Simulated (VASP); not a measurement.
# C in VASP: settings compared

Aim: see how the results for C move with the level of theory and the settings. Levels: LDA, PBE. Tasks: single point.

Program: VASP 6.6.1. These are calculated values, not measurements. Logs are shortened: lines on timing, memory, paths and dates and some standing lists are left out, and cuts for length are marked.

### Step 1. The cell of the first run

The cell holds a slab with vacuum, 4 atoms: a = 2.445 Å, b = 2.445 Å, c = 26.621 Å, α = 90.00°, β = 90.00°, γ = 60.00°.

### Step 2. Single point, LDA

The input, INCAR:

```
PREC = Accurate
ENCUT = 520
EDIFF = 1E-6
ISMEAR = 0
SIGMA = 0.05
LREAL = False
LASPH = True
NELM = 120
ALGO = Normal
ISIF = 2
LWAVE = False
LCHARG = False
LDIPOL = True
IDIPOL = 3
DIPOL = 0.5 0.5 0.500
NBANDS = 16
GGA_COMPAT = False
NELMDL = -8
```

The input, KPOINTS:

```
Automatic mesh
0
Gamma
  15 15 1
```

The input, POSCAR:

```
C
1.0
    2.4445931220      0.0000000000      0.0000000000
    1.2222965610      2.1170797460      0.0000000000
    0.0000000000      0.0000000000     26.6210314480
C
4
Direct
    0.0000000000      0.0000000000      0.4378214227
    0.6666666667      0.6666666667      0.4378486295
    0.6666666667      0.6666666667      0.5621513705
    0.3333333333      0.3333333333      0.5621785773
```

Potentials or basis: VASP PAW LDA potentials, release 64 (C).

On the command line:

```console
$ cat potpaw_LDA.64/C/POTCAR > POTCAR
$ mpirun -np 1 vasp_std > vasp.out
```

OUTCAR:

```text
PREC = Accurate
   ENCUT = 520
   EDIFF = 1E-6
   ISMEAR = 0
   LREAL = False
   LASPH = True
   NELM = 120
   ISIF = 2
   NELMDL = -8

 ion  position               nearest neighbor table
   1  0.000  0.000  0.438-   2 1.41   2 1.41   2 1.41
   2  0.667  0.667  0.438-   1 1.41   1 1.41   1 1.41
   3  0.667  0.667  0.562-   4 1.41   4 1.41   4 1.41
   4  0.333  0.333  0.562-   3 1.41   3 1.41   3 1.41

  LATTYP: Found a hexagonal cell.
 ALAT       =     2.4445931224
 C/A-ratio  =    10.8897596104

  Lattice vectors:

 A1 = (  -1.2222965610,  -2.1170797460,   0.0000000000)
 A2 = (   2.4445931220,   0.0000000000,   0.0000000000)
 A3 = (   0.0000000000,   0.0000000000,  26.6210314480)

Analysis of symmetry for initial positions (statically):
=====================================================================
 Subroutine PRICEL returns:
 Original cell was already a primitive cell.

 Routine SETGRP: Setting up the symmetry group for a
 hexagonal supercell.

 Subroutine GETGRP returns: Found 12 space group operations
 (whereof  6 operations were pure point group operations)
 out of a pool of 24 trial point group operations.

The static configuration has the point symmetry C_3v.
 The point group associated with its full space group is D_3d.

Analysis of symmetry for dynamics (positions and initial velocities):
=====================================================================
 Subroutine PRICEL returns:
 Original cell was already a primitive cell.

 Routine SETGRP: Setting up the symmetry group for a
 hexagonal supercell.

 Subroutine GETGRP returns: Found 12 space group operations
 (whereof  6 operations were pure point group operations)
 out of a pool of 24 trial point group operations.

The dynamic configuration has the point symmetry C_3v.
 The point group associated with its full space group is D_3d.

 Subroutine INISYM returns: Found 12 space group operations
 (whereof  6 operations are pure point group operations),
 and found     1 'primitive' translations

----------------------------------------------------------------------------------------

                                     Primitive cell

  volume of cell :     137.7744

  direct lattice vectors                    reciprocal lattice vectors
     2.444593122  0.000000000  0.000000000     0.409066029 -0.236174382  0.000000000
     1.222296561  2.117079746  0.000000000     0.000000000  0.472348763  0.000000000
     0.000000000  0.000000000 26.621031448     0.000000000  0.000000000  0.037564285

  length of vectors
     2.444593122  2.444593122 26.621031448     0.472348763  0.472348763  0.037564285

  position of ions in fractional coordinates (direct lattice)
     0.000000000  0.000000000  0.437821423
     0.666666667  0.666666667  0.437848630
     0.666666667  0.666666667  0.562151370
     0.333333333  0.333333333  0.562178577

  ion indices of the primitive-cell ions
   primitive index   ion index
                 1           1
                 2           2
                 3           3
                 4           4

----------------------------------------------------------------------------------------

 KPOINTS: Automatic mesh

Automatic generation of k-mesh.
 Grid dimensions read from file:
 generate k-points for:   15   15    1

 Generating k-lattice:

  Cartesian coordinates                     Fractional coordinates (reciprocal lattice)
     0.027271069 -0.015744959  0.000000000     0.066666667  0.000000000  0.000000000
     0.000000000  0.031489918  0.000000000     0.000000000  0.066666667  0.000000000
     0.000000000  0.000000000  0.037564285     0.000000000  0.000000000  1.000000000

  Length of vectors
     0.031489918  0.031489918  0.037564285

  Shift w.r.t. Gamma in fractional coordinates (k-lattice)
     0.000000000  0.000000000  0.000000000

 Subroutine IBZKPT returns following result:
 ===========================================

 Found     27 irreducible k-points:

 Following reciprocal coordinates:
            Coordinates               Weight
  0.000000  0.000000  0.000000      1.000000
  0.066667  0.000000  0.000000      6.000000
  0.133333  0.000000  0.000000      6.000000
  0.200000  0.000000  0.000000      6.000000
  0.266667  0.000000  0.000000      6.000000
  0.333333  0.000000  0.000000      6.000000
[... 16 lines left out ...]
 -0.466667  0.200000  0.000000     12.000000
 -0.400000  0.200000  0.000000      6.000000
 [... further k-points ...]
   k-points           NKPTS =     27   k-points in BZ     NKDIM =     27   number of bands    NBANDS=     16
   number of dos      NEDOS =    301   number of ions     NIONS =      4
   total plane-waves  NPLWV =  64800
   dimension x,y,z NGX =    18 NGY =   18 NGZ =  200
   dimension x,y,z NGXF=    36 NGYF=   36 NGZF=  400
   ions per type =               4
   NGX,Y,Z   is equivalent  to a cutoff of  12.24, 12.24, 12.49 a.u.
   NGXF,Y,Z  is equivalent  to a cutoff of  24.48, 24.48, 24.98 a.u.
 SYSTEM =  unknown system
   PREC   = accura    normal or accurate (medium, high low for compatibility)
   ISTART =      0    job   : 0-new  1-cont  2-samecut
   ICHARG =      2    charge: 1-file 2-atom 10-const
   ISPIN  =      1    spin polarized calculation?
   LNONCOLLINEAR =      F non collinear calculations
   LSORBIT =      F    spin-orbit coupling
   LASPH  =      T    aspherical Exc in radial PAW
   ENCUT  =  520.0 eV  38.22 Ry    6.18 a.u.   4.55  4.55 49.50*2*pi/ulx,y,z
   NELM   =    120;   NELMIN=  2; NELMDL= -8     # of ELM steps
   EDIFF  = 0.1E-05   stopping-criterion for ELM
   LREAL  =      F    real-space projection
   EDIFFG = 0.1E-04   stopping-criterion for IOM
   NSW    =      0    number of steps for IOM
   IBRION =     -1    ionic relax: 0-MD 1-quasi-New 2-CG
   NFREE  =      0    steps in history (QN), initial steepest desc. (CG)
   ISIF   =      2    stress and relaxation
   ISYM   =      2    0-nonsym 1-usesym 2-fastsym
   POTIM  = 0.5000    time-step for ionic-motion
   TEBEG  =    0.0;   TEEND  =   0.0 temperature during run
   PSTRESS=    0.0 pullay stress
   NELECT =      16.0000    total number of electrons
   NUPDOWN=      -1.0000    fix difference up-down
   EMIN   =  10.00;   EMAX   =-10.00  energy-range for DOS
   EFERMI =   0.00;   METHOD = LEGACY
   ISMEAR =     0;   SIGMA  =   0.05  broadening in eV -4-tet -1-fermi 0-gaus
   EFERMI_NEDOS =   21; number of points for ismear=-14 and -15
   IALGO  =     38    algorithm
   IMIX   =      4    mixing-type and parameters
     AMIX     =   0.40;   BMIX     =  1.00
     AMIX_MAG =   1.60;   BMIX_MAG =  1.00
  volume/ion in A,a.u.               =      34.44       232.44
  Fermi-wavevector in a.u.,A,eV,Ry     =   0.798715  1.509353  8.679781  0.637946
  Thomas-Fermi vector in A             =   1.905679
   LORBIT       =      0    0 simple, 1 ext, 2 COOP (PROOUT), +10 PAW based schemes
   GGA     = CA    functional components
   LHFCALC =     F    Hartree Fock is set to
   AEXX    =    0.0000 exact exchange contribution
   IVDW    =     0    specifies the selected vdW correction
   LEPSILON=     F    determine dielectric tensor
   LRPA    =     F    only Hartree local field effects (RPA)
 non-spin polarized calculation
 Gauss-broadening in eV      SIGMA  =   0.05
  energy-cutoff  :      520.00
  volume of cell :      137.77
 maximum number of plane-waves:      3772
   NGX =  9   NGY =  9   NGZ = 99

 number of electron      15.9999995 magnetization

 dipolmoment           0.000000      0.000000     -0.000000 electrons x Angstroem

 Free energy of the ion-electron system (eV)
  ---------------------------------------------------
  ext. energy  EPLUGINS =         0.00000000
  ---------------------------------------------------
  free energy    TOTEN  =       -40.39828153 eV

  energy without entropy =      -40.39778003  energy(sigma->0) =      -40.39803078

 E-fermi :  -2.1847     XC(G=0):  -3.0447

 val. band max:       -2.1846892688   @ k =  -0.3333   0.3333   0.0000
 cond. band min:      -2.1846892678   @ k =  -0.3333   0.3333   0.0000
 fundamental gap:      0.0000000010
 Fermi energy:        -2.1846892685

 k-point     1 :       0.0000    0.0000    0.0000
  band No.  band energies     occupation
      1     -21.7563      2.00000
      2     -21.5800      2.00000
      3     -10.5153      2.00000
      4      -9.4338      2.00000
      5      -5.1891      2.00000
      6      -5.1891      2.00000
[... 8 lines left out ...]
     15       4.3804      0.00000
     16       5.8346      0.00000

 k-point     2 :       0.0667    0.0000    0.0000
  band No.  band energies     occupation
      1     -21.6497      2.00000
      2     -21.4746      2.00000
      3     -10.3851      2.00000
      4      -9.3078      2.00000
      5      -5.6095      2.00000
      6      -5.5934      2.00000
[... 8 lines left out ...]
     15       4.5186      0.00000
     16       5.9686      0.00000

 k-point     3 :       0.1333    0.0000    0.0000
  band No.  band energies     occupation
      1     -21.3306      2.00000
      2     -21.1590      2.00000
      3      -9.9960      2.00000
      4      -8.9322      2.00000
      5      -6.7303      2.00000
      6      -6.7015      2.00000
[... 8 lines left out ...]
     15       4.9318      0.00000
     16       6.3185      0.00000
[... 362 lines left out ...]
 k-point    23 :      -0.4667    0.2000    0.0000
  band No.  band energies     occupation
      1     -16.7409      2.00000
      2     -16.6204      2.00000
      3     -13.8002      2.00000
      4     -13.7149      2.00000
      5     -10.9740      2.00000
      6     -10.9160      2.00000
[... 8 lines left out ...]
     15       9.3218      0.00000
     16       9.6690      0.00000

 k-point    24 :      -0.4000    0.2000    0.0000
  band No.  band energies     occupation
      1     -15.7122      2.00000
      2     -15.6508      2.00000
      3     -14.8905      2.00000
      4     -14.8491      2.00000
      5     -11.1044      2.00000
      6     -11.0437      2.00000
[... 8 lines left out ...]
     15       9.7727      0.00000
     16       9.8989      0.00000

 [... further k-points ...]

------------------------ aborting loop because EDIFF is reached ----------------------------------------

 vacuum level on the upper side and lower side of the slab       (xc-potential included)        -0.009        -0.009

  FORCE on cell =-STRESS in cart. coord.  units (eV):
  Direction    XX          YY          ZZ          XY          YZ          ZX
  --------------------------------------------------------------------------------------
  -------------------------------------------------------------------------------------
  Total        0.3040817      0.3040817     -0.0285326      0.0000000      0.0000000     -0.0000000
  in kB        3.5361625      3.5361625     -0.3318058      0.0000000      0.0000000     -0.0000000
  external PRESSURE =       2.2468397 kB  Pullay stress =       0.0000000 kB

 VOLUME and BASIS-vectors are now :
 -----------------------------------------------------------------------------
  energy-cutoff  :      520.00
  volume of cell :      137.77
      direct lattice vectors                 reciprocal lattice vectors
     2.444593122  0.000000000  0.000000000     0.409066029 -0.236174382  0.000000000
     1.222296561  2.117079746  0.000000000     0.000000000  0.472348763  0.000000000
     0.000000000  0.000000000 26.621031448     0.000000000  0.000000000  0.037564285

 POSITION                                       TOTAL-FORCE (eV/Angst)
 -----------------------------------------------------------------------------------
      0.00000      0.00000     11.65526         0.000000      0.000000      0.000202
      2.44459      1.41139     11.65598         0.000000      0.000000      0.000260
      2.44459      1.41139     14.96505        -0.000000     -0.000000     -0.000260
      1.22230      0.70569     14.96577         0.000000     -0.000000     -0.000202
 -----------------------------------------------------------------------------------
    total drift:                               -0.000000     -0.000000     -0.000000

  FREE ENERGIE OF THE ION-ELECTRON SYSTEM (eV)
  ---------------------------------------------------
  free  energy   TOTEN  =       -40.3982815298 eV

  energy  without entropy=      -40.3977800280  energy(sigma->0) =      -40.39803078

 vacuum level on the upper side and lower side of the slab         2.302         2.302
```

Wall time 1.8 min (1 thread of Intel Xeon 8481C, shared host); peak memory 0.2 GiB.

What came out:

* Free energy: -40.3983 eV
* Band gap on the k mesh: zero (filled and empty bands touch)

### Step 3. Single point, PBE

This run uses another cell than the first one.

The input, INCAR:

```
SYSTEM = C
PREC = Accurate
ENCUT = 520
EDIFF = 1E-6
ISMEAR = 0
SIGMA = 0.05
LREAL = .False.
LASPH = .True.
NELM = 120
ALGO = Normal
ISIF = 2
LWAVE = .False.
LCHARG = .True.
LDIPOL = .True.
IDIPOL = 3
DIPOL = 0.5 0.5 0.500
GGA = PE
LELF = .True.
LVHAR = .True.
LVACPOTAV = .True.
NBANDS = 16
GGA_COMPAT = .False.
NELMDL = -8
```

The input, KPOINTS:

```
Automatic mesh
0
Gamma
  15 15 1
  0 0 0
```

The input, POSCAR:

```
C
1.0
    2.4653353950      0.0000000000      0.0000000000
    1.2326676980      2.1350430810      0.0000000000
    0.0000000000      0.0000000000     12.3936036980
C
4
Direct
    0.0000000000      0.0000000000      0.3630905191
    0.6666666667      0.6666666667      0.3631322712
    0.6666666667      0.6666666667      0.6368567321
    0.3333333333      0.3333333333      0.6369094809
```

Potentials or basis: VASP PAW PBE potentials, release 64 (C).

On the command line:

```console
$ cat potpaw_PBE.64/C/POTCAR > POTCAR
$ mpirun -np 1 vasp_std > vasp.out
```

It took 31 s on 1 thread of Intel Xeon 8481C, shared host; peak memory 0.17 GiB.

It converged, with:

* Free energy: -36.8755 eV
* Largest force: 0.050 eV/Å
* Band gap on the k mesh: zero (filled and empty bands touch)

Forces on the atoms (eV/Å):
```
C    0.000  0.000 -0.050
C    0.000  0.000 -0.048
C    0.000  0.000  0.050
C    0.000  0.000  0.047
```

Levels at points of the mesh, in eV from the Fermi level:
| k point | band 6 | band 7 | band 8 | band 9 | band 10 | band 11 |
| --- | --- | --- | --- | --- | --- | --- |
| (0.00, 0.00, 0.00) | -3.03 | -3.02 | -3.02 | 3.21 | 4.43 | 5.76 |
